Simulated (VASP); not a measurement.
# Si (P3_221) in VASP: relaxation of cell and atoms with PBE

Aim: the relaxation of cell and atoms of Si with PBE.

Program: VASP 6.6.1. These are calculated values, not measurements. Logs are shortened: lines on timing, memory, paths and dates and some standing lists are left out, and cuts for length are marked.

### Step 1. The cell of the first run

Symmetry: P3_221, No. 154, trigonal system. The conventional cell has a = 6.326 Å, b = 6.326 Å, c = 3.927 Å, α = 90.00°, β = 90.00°, γ = 120.00°. Si (site symmetry 1) has 3 Si at 2.06 to 2.16 Å within 2.7 Å. Si (site symmetry 2) has 4 Si at 2.14 to 2.16 Å within 2.8 Å.

The cell was generated, and may not be a known phase.

### Step 2. Relaxation of cell and atoms, PBE

The input, INCAR:

```
PREC = Accurate
ENCUT = 500
EDIFF = 1E-7
ISMEAR = 0
SIGMA = 0.1
LREAL = F
LASPH = T
NELM = 120
ALGO = Normal
ISIF = 3
LWAVE = F
LCHARG = F
GGA = PE
IBRION = 2
NSW = 90
EDIFFG = -0.04
GGA_COMPAT = F
NELMIN = 4
```

The input, KPOINTS:

```
regular mesh
0
Gamma
  3 3 4
```

The input, POSCAR:

```
Si
1.0
    6.3260691900      0.0000000000      0.0000000000
   -3.1630346000      5.4785366300      0.0000000000
    0.0000000000      0.0000000000      3.9268420200
Si
9
Direct
    0.7664782800      0.6084738900      0.1412367300
    0.3915261100      0.1580043900      0.8079034000
    0.8419956100      0.2335217200      0.4745700700
    0.6084738900      0.7664782800      0.8587632700
    0.1580043900      0.3915261100      0.1920966000
    0.2335217200      0.8419956100      0.5254299300
    0.5261267700      0.0000000000      0.1666666700
    0.0000000000      0.5261267700      0.8333333300
    0.4738732300      0.4738732300      0.5000000000
```

Potentials or basis: VASP PAW PBE potentials, release 64 (Si).

Run with:

```console
$ cat potpaw_PBE.64/Si/POTCAR > POTCAR
$ mpirun -np 1 vasp_std > vasp.out
```

OUTCAR:

```text
PREC = Accurate
   ENCUT = 500
   EDIFF = 1E-7
   ISMEAR = 0
   LREAL = F
   LASPH = T
   NELM = 120
   ISIF = 3
   GGA = PE
   IBRION = 2
   NSW = 90
   EDIFFG = -0.04
   NELMIN = 4

 ion  position               nearest neighbor table
   1  0.766  0.608  0.141-   4 2.06   9 2.14   8 2.16   2 2.95   3 2.95   6 2.97   9 2.99
   2  0.392  0.158  0.808-   6 2.06   7 2.14   9 2.16   3 2.95   1 2.95   5 2.97   7 2.99
   3  0.842  0.234  0.475-   5 2.06   8 2.14   7 2.16   2 2.95   1 2.95   4 2.97   8 2.99
   4  0.608  0.766  0.859-   1 2.06   9 2.14   7 2.16   5 2.95   6 2.95   3 2.97   9 2.99
   5  0.158  0.392  0.192-   3 2.06   8 2.14   9 2.16   4 2.95   6 2.95   2 2.97   8 2.99
   6  0.234  0.842  0.525-   2 2.06   7 2.14   8 2.16   5 2.95   4 2.95   1 2.97   7 2.99
   7  0.526  0.000  0.167-   6 2.14   2 2.14   3 2.16   4 2.16   2 2.99   6 2.99
   8  0.000  0.526  0.833-   3 2.14   5 2.14   1 2.16   6 2.16   5 2.99   3 2.99
   9  0.474  0.474  0.500-   1 2.14   4 2.14   5 2.16   2 2.16   1 2.99   4 2.99

  LATTYP: Found a hexagonal cell.
 ALAT       =     6.3260691900
 C/A-ratio  =     0.6207396571

  Lattice vectors:

 A1 = (   6.3260691900,   0.0000000000,   0.0000000000)
 A2 = (  -3.1630346000,   5.4785366300,   0.0000000000)
 A3 = (   0.0000000000,   0.0000000000,   3.9268420200)

Analysis of symmetry for initial positions (statically):
=====================================================================
 Subroutine PRICEL returns:
 Original cell was already a primitive cell.

 Routine SETGRP: Setting up the symmetry group for a
 hexagonal supercell.

 Subroutine GETGRP returns: Found  6 space group operations
 (whereof  2 operations were pure point group operations)
 out of a pool of 24 trial point group operations.

The static configuration has the point symmetry C_2 .
 The point group associated with its full space group is D_3 .

Analysis of symmetry for dynamics (positions and initial velocities):
=====================================================================
 Subroutine PRICEL returns:
 Original cell was already a primitive cell.

 Routine SETGRP: Setting up the symmetry group for a
 hexagonal supercell.

 Subroutine GETGRP returns: Found  6 space group operations
 (whereof  2 operations were pure point group operations)
 out of a pool of 24 trial point group operations.

The dynamic configuration has the point symmetry C_2 .
 The point group associated with its full space group is D_3 .

 Subroutine INISYM returns: Found  6 space group operations
 (whereof  2 operations are pure point group operations),
 and found     1 'primitive' translations

----------------------------------------------------------------------------------------

                                     Primitive cell

  volume of cell :     136.0949

  direct lattice vectors                    reciprocal lattice vectors
     6.326069190  0.000000000  0.000000000     0.158076045  0.091265247  0.000000000
    -3.163034600  5.478536630  0.000000000     0.000000000  0.182530494  0.000000000
     0.000000000  0.000000000  3.926842020     0.000000000  0.000000000  0.254657558

  length of vectors
     6.326069190  6.326069197  3.926842020     0.182530495  0.182530494  0.254657558

  position of ions in fractional coordinates (direct lattice)
     0.766478280  0.608473890  0.141236730
     0.391526110  0.158004390  0.807903400
     0.841995610  0.233521720  0.474570070
     0.608473890  0.766478280  0.858763270
     0.158004390  0.391526110  0.192096600
     0.233521720  0.841995610  0.525429930
     0.526126770  0.000000000  0.166666670
     0.000000000  0.526126770  0.833333330
     0.473873230  0.473873230  0.500000000

  ion indices of the primitive-cell ions
   primitive index   ion index
                 1           1
                 2           2
                 3           3
                 4           4
                 5           5
                 6           6
                 7           7
                 8           8
                 9           9

----------------------------------------------------------------------------------------

 KPOINTS: regular mesh

Automatic generation of k-mesh.
 Grid dimensions read from file:
 generate k-points for:    3    3    4

 Generating k-lattice:

  Cartesian coordinates                     Fractional coordinates (reciprocal lattice)
     0.052692015  0.030421749  0.000000000     0.333333333  0.000000000  0.000000000
     0.000000000  0.060843498  0.000000000     0.000000000  0.333333333  0.000000000
     0.000000000  0.000000000  0.063664390     0.000000000  0.000000000  0.250000000

  Length of vectors
     0.060843498  0.060843498  0.063664390

  Shift w.r.t. Gamma in fractional coordinates (k-lattice)
     0.000000000  0.000000000  0.000000000

 Subroutine IBZKPT returns following result:
 ===========================================

 Found     10 irreducible k-points:

 Following reciprocal coordinates:
            Coordinates               Weight
  0.000000  0.000000  0.000000      1.000000
  0.333333 -0.000000  0.000000      6.000000
  0.333333  0.333333  0.000000      2.000000
  0.000000  0.000000  0.250000      2.000000
  0.333333 -0.000000  0.250000      6.000000
  0.000000  0.333333  0.250000      6.000000
  0.333333  0.333333  0.250000      4.000000
  0.000000  0.000000  0.500000      1.000000
  0.333333 -0.000000  0.500000      6.000000
  0.333333  0.333333  0.500000      2.000000
   k-points           NKPTS =     10   k-points in BZ     NKDIM =     10   number of bands    NBANDS=     23
   number of dos      NEDOS =    301   number of ions     NIONS =      9
   total plane-waves  NPLWV =  69120
   dimension x,y,z NGX =    48 NGY =   48 NGZ =   30
   dimension x,y,z NGXF=    96 NGYF=   96 NGZF=   60
   ions per type =               9
   NGX,Y,Z   is equivalent  to a cutoff of  12.61, 12.61, 12.70 a.u.
   NGXF,Y,Z  is equivalent  to a cutoff of  25.23, 25.23, 25.40 a.u.
 SYSTEM =  unknown system
   PREC   = accura    normal or accurate (medium, high low for compatibility)
   ISTART =      0    job   : 0-new  1-cont  2-samecut
   ICHARG =      2    charge: 1-file 2-atom 10-const
   ISPIN  =      1    spin polarized calculation?
   LNONCOLLINEAR =      F non collinear calculations
   LSORBIT =      F    spin-orbit coupling
   LASPH  =      T    aspherical Exc in radial PAW
   ENCUT  =  500.0 eV  36.75 Ry    6.06 a.u.  11.53 11.53  7.16*2*pi/ulx,y,z
   NELM   =    120;   NELMIN=  4; NELMDL= -5     # of ELM steps
   EDIFF  = 0.1E-06   stopping-criterion for ELM
   LREAL  =      F    real-space projection
   EDIFFG = -.4E-01   stopping-criterion for IOM
   NSW    =     90    number of steps for IOM
   IBRION =      2    ionic relax: 0-MD 1-quasi-New 2-CG
   NFREE  =      1    steps in history (QN), initial steepest desc. (CG)
   ISIF   =      3    stress and relaxation
   ISYM   =      2    0-nonsym 1-usesym 2-fastsym
   POTIM  = 0.5000    time-step for ionic-motion
   TEBEG  =    0.0;   TEEND  =   0.0 temperature during run
   PSTRESS=    0.0 pullay stress
   NELECT =      36.0000    total number of electrons
   NUPDOWN=      -1.0000    fix difference up-down
   EMIN   =  10.00;   EMAX   =-10.00  energy-range for DOS
   EFERMI =   0.00;   METHOD = LEGACY
   ISMEAR =     0;   SIGMA  =   0.10  broadening in eV -4-tet -1-fermi 0-gaus
   EFERMI_NEDOS =   21; number of points for ismear=-14 and -15
   IALGO  =     38    algorithm
   IMIX   =      4    mixing-type and parameters
     AMIX     =   0.40;   BMIX     =  1.00
     AMIX_MAG =   1.60;   BMIX_MAG =  1.00
  volume/ion in A,a.u.               =      15.12       102.05
  Fermi-wavevector in a.u.,A,eV,Ry     =   1.050901  1.985914 15.026170  1.104392
  Thomas-Fermi vector in A             =   2.185922
   LORBIT       =      0    0 simple, 1 ext, 2 COOP (PROOUT), +10 PAW based schemes
   GGA     = PE    functional components
   LHFCALC =     F    Hartree Fock is set to
   AEXX    =    0.0000 exact exchange contribution
   IVDW    =     0    specifies the selected vdW correction
   LEPSILON=     F    determine dielectric tensor
   LRPA    =     F    only Hartree local field effects (RPA)
 conjugate gradient relaxation of ions
 non-spin polarized calculation
 Gauss-broadening in eV      SIGMA  =   0.10
  energy-cutoff  :      500.00
  volume of cell :      136.09
 maximum number of plane-waves:      3495
 NGX is ok and might be reduce to    48

--------------------------------------- Ionic step        1  -------------------------------------------

 number of electron      36.0000001 magnetization

 Free energy of the ion-electron system (eV)
  ---------------------------------------------------
  ext. energy  EPLUGINS =         0.00000000
  ---------------------------------------------------
  free energy    TOTEN  =       -39.33954187 eV

  energy without entropy =      -39.32851997  energy(sigma->0) =      -39.33403092

------------------------ aborting loop because EDIFF is reached ----------------------------------------

  FORCE on cell =-STRESS in cart. coord.  units (eV):
  Direction    XX          YY          ZZ          XY          YZ          ZX
  --------------------------------------------------------------------------------------
  -------------------------------------------------------------------------------------
  Total       35.4570796     35.4570797     30.4966350     -0.0000000      0.0000000     -0.0000000
  in kB      417.4184186    417.4184194    359.0215908     -0.0000004      0.0000000     -0.0000000
  external PRESSURE =     397.9528096 kB  Pullay stress =       0.0000000 kB
[... 647 lines left out ...]
     22       8.0485      0.00000
     23       8.0485      0.00000

[... ionic steps 4 to 18 ...]

--------------------------------------- Ionic step       19  -------------------------------------------

 number of electron      35.9999995 magnetization

------------------------ aborting loop because EDIFF is reached ----------------------------------------

  FORCE on cell =-STRESS in cart. coord.  units (eV):
  Direction    XX          YY          ZZ          XY          YZ          ZX
  --------------------------------------------------------------------------------------
  -------------------------------------------------------------------------------------
  Total       -0.1379245     -0.1379245     -0.5640046      0.0000000      0.0000000     -0.0000000
  in kB       -1.3514330     -1.3514330     -5.5263140      0.0000000      0.0000000     -0.0000000
  external PRESSURE =      -2.7430600 kB  Pullay stress =       0.0000000 kB
[... 71 lines left out ...]
  energy  without entropy=      -46.9267085309  energy(sigma->0) =      -46.92878229

--------------------------------------- Ionic step       21  -------------------------------------------

 number of electron      35.9999995 magnetization

 Free energy of the ion-electron system (eV)
  ---------------------------------------------------
  ext. energy  EPLUGINS =         0.00000000
  ---------------------------------------------------
  free energy    TOTEN  =       -46.93181761 eV

  energy without entropy =      -46.92748307  energy(sigma->0) =      -46.92965034

 E-fermi :   7.3738     XC(G=0): -10.0250

 val. band max:        6.8518170424   @ k =   0.0000   0.0000   0.5000
 cond. band min:       7.3893668021   @ k =   0.0000   0.0000   0.0000
 fundamental gap:      0.5375497597
 Fermi energy:         7.3738079966

 k-point     1 :       0.0000    0.0000    0.0000
  band No.  band energies     occupation
      1      -5.5826      2.00000
      2      -2.3315      2.00000
      3      -2.3315      2.00000
      4      -2.3212      2.00000
      5      -2.3212      2.00000
      6       0.5681      2.00000
[... 285 lines left out ...]
  FREE ENERGIE OF THE ION-ELECTRON SYSTEM (eV)
  ---------------------------------------------------
  free  energy   TOTEN  =       -46.9318176146 eV

  energy  without entropy=      -46.9274830673  energy(sigma->0) =      -46.92965034

 reached required accuracy - stopping structural energy minimisation
```

It took 7.8 min on 1 thread of Intel Xeon 8481C, shared host; peak memory 0.25 GiB.

Results:

* Free energy: -46.9318 eV
* Relaxed volume: 18.11 Å³/atom
* Relaxed cell: a = 6.754 Å, b = 6.754 Å, c = 4.127 Å, α = 90.00°, β = 90.00°, γ = 120.00°
* Space group after relaxing (to 0.1 Å): P6_222 (No. 180)
* Energy gained by relaxing: 843.6 meV/atom
* Ionic steps: 21
* Pressure after relaxing: 0.0 GPa
* Largest force after relaxing: 0.025 eV/Å
* Band gap on the k mesh: zero (bands 18 and 19 overlap by 0.05 eV)

Forces on the atoms (eV/Å):
```
Si   0.007 -0.024  0.001
Si   0.017  0.018  0.001
Si  -0.024  0.006  0.001
Si  -0.024 -0.006 -0.001
Si   0.007  0.024 -0.001
Si   0.017 -0.018 -0.001
Si  -0.006  0.000  0.000
Si   0.003 -0.005  0.000
Si   0.003  0.005  0.000
```

Step by step:
| step | energy change (eV) | largest force (eV/Å) | pressure (GPa) | volume (Å³) |
| --- | --- | --- | --- | --- |
| 1 | 0.0000 | 4.3949 | 39.80 | 136.09 |
| 2 | -2.3419 | 0.9373 | -12.07 | 224.25 |
| 3 | -4.9809 | 1.3773 | -2.01 | 176.13 |
| 4 | -4.9881 | 1.3920 | -1.36 | 174.80 |
| 5 | -4.9892 | 1.4029 | -0.90 | 173.88 |
| 6 | -5.5643 | 1.3702 | -2.17 | 173.89 |
| 7 | -6.4957 | 1.8945 | -3.92 | 173.89 |
| 8 | -6.8187 | 1.6748 | -3.46 | 171.55 |
| 9 | -7.2734 | 1.0007 | -0.78 | 164.65 |
| 10 | -7.2756 | 1.0104 | -1.12 | 165.26 |
| 11 | -7.3902 | 0.7889 | -1.07 | 164.79 |
| 12 | -7.5117 | 0.3656 | -0.45 | 163.53 |
| 13 | -7.5129 | 0.2711 | -0.54 | 163.65 |
| 14 | -7.5274 | 0.2645 | -0.13 | 162.99 |
| 15 | -7.5490 | 0.2459 | 1.14 | 161.01 |
| 16 | -7.5618 | 0.2003 | 0.79 | 161.62 |
| 17 | -7.5832 | 0.1308 | -0.24 | 163.43 |
| 18 | -7.5844 | 0.1289 | -0.56 | 164.00 |
| 19 | -7.5896 | 0.0742 | -0.27 | 163.52 |
| 20 | -7.5913 | 0.0542 | 0.00 | 163.05 |
| 21 | -7.5923 | 0.0246 | 0.01 | 163.02 |

Final structure:
```
Si
1.0
     6.75359    0.00000    0.00000
    -3.37679    5.84878    0.00000
     0.00000    0.00000    4.12701
Si
9
Direct
  0.83340 0.66707 0.16681
  0.33293 0.16633 0.83348
  0.83367 0.16660 0.50015
  0.66707 0.83340 0.83319
  0.16633 0.33293 0.16652
  0.16660 0.83367 0.49985
  0.50023 0.00000 0.16667
  0.00000 0.50023 0.83333
  0.49977 0.49977 0.50000
```

Levels at points of the mesh, in eV from the Fermi level:
| k point | band 15 | band 16 | band 17 | band 18 | band 19 | band 20 | band 21 | band 22 |
| --- | --- | --- | --- | --- | --- | --- | --- | --- |
| (0.00, 0.00, 0.00) | -1.88 | -1.88 | -0.80 | -0.80 | 0.02 | 0.02 | 0.83 | 0.83 |
| (0.00, 0.00, 0.50) | -1.75 | -1.75 | -0.52 | 0.06 | 1.51 | 2.26 | 2.26 | 2.49 |

Caveat: the k points lie up to 0.38 Å⁻¹ apart in the final cell; the volume moved by over 15 % at a fixed basis, so the end points are rough; semilocal functionals underestimate gaps, and a narrow one can read as zero.

The gap in the log of VASP goes by the Fermi energy; the results here count the filled bands.